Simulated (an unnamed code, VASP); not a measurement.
# Two plane-wave programs on InGa2As3

```
In Ga As
1.0
     6.22864   -3.59942    0.00000
     6.22864    3.59942    0.00000
     0.00000    0.00000    6.83380
In Ga As
2 4 6
Direct
  0.32852 0.67148 0.00098
  0.67148 0.32852 0.50098
  0.00565 0.33293 0.00029
  0.66707 0.99435 0.00029
  0.99435 0.66707 0.50029
  0.33293 0.00565 0.50029
  0.01782 0.33392 0.36673
  0.31509 0.68491 0.39147
  0.66608 0.98218 0.36673
  0.68491 0.31509 0.89147
  0.98218 0.66608 0.86673
  0.33392 0.01782 0.86673
```

Alike in both runs: functional PBE; k mesh 3 × 3 × 4; occupations gaussian, width 0.1 eV; no spin polarisation.

The unnamed code relaxed the structure, and its values are those at the end. VASP's run is a single point on that final structure, the one shown.

```csv
,VASP,unnamed code
version,VASP 6.6.1,unnamed code
potentials or method,"VASP PAW PBE potentials, release 64 (In_d, Ga_d, As)","scalar-relativistic, plane waves, PAW"
plane-wave cutoff (eV),520,420
valence electrons in the cell,108,168
```

The unnamed code gave:

```
gap on the k mesh at the Fermi level (eV) : none
pressure (GPa)                            : 0.0
rms of the force components (eV/Å)        : 0.002
```

Task: What did VASP give for the same quantities?

Result: gap on the k mesh at the Fermi level (eV): none; pressure (GPa): 0.1; rms of the force components (eV/Å): 0.004.

A gap of «none» marks a metal or a gap that the smearing closes. The functional is the same, so the differences come from potentials, cutoffs and numerics. VASP's potentials hold 108 valence electrons a cell and the unnamed code's 168, so a difference there can come from the potentials and not from the codes.

Time and hardware:

|  | unnamed code | VASP |
| --- | --- | --- |
| wall time | 102 s | not given |
| run on | 4 threads | 1 core |
| processor | Intel Xeon at 2.5 GHz (Skylake/Cascade Lake) | Intel Xeon 6975P-C (Granite Rapids) |
| launch command | `dft run input.yaml --threads 4 --pin off --max-ram 8192MiB --backend cpu --events-out ev --progress --plain --runs-dir out` | `mpirun -np 1 vasp_std > vasp.out` |

Each run was timed once on a host shared with other jobs, which can slow it. The unnamed code's time covers its whole relaxation, of 5 steps. The unnamed code was a development build. These times show the scale of the cost.
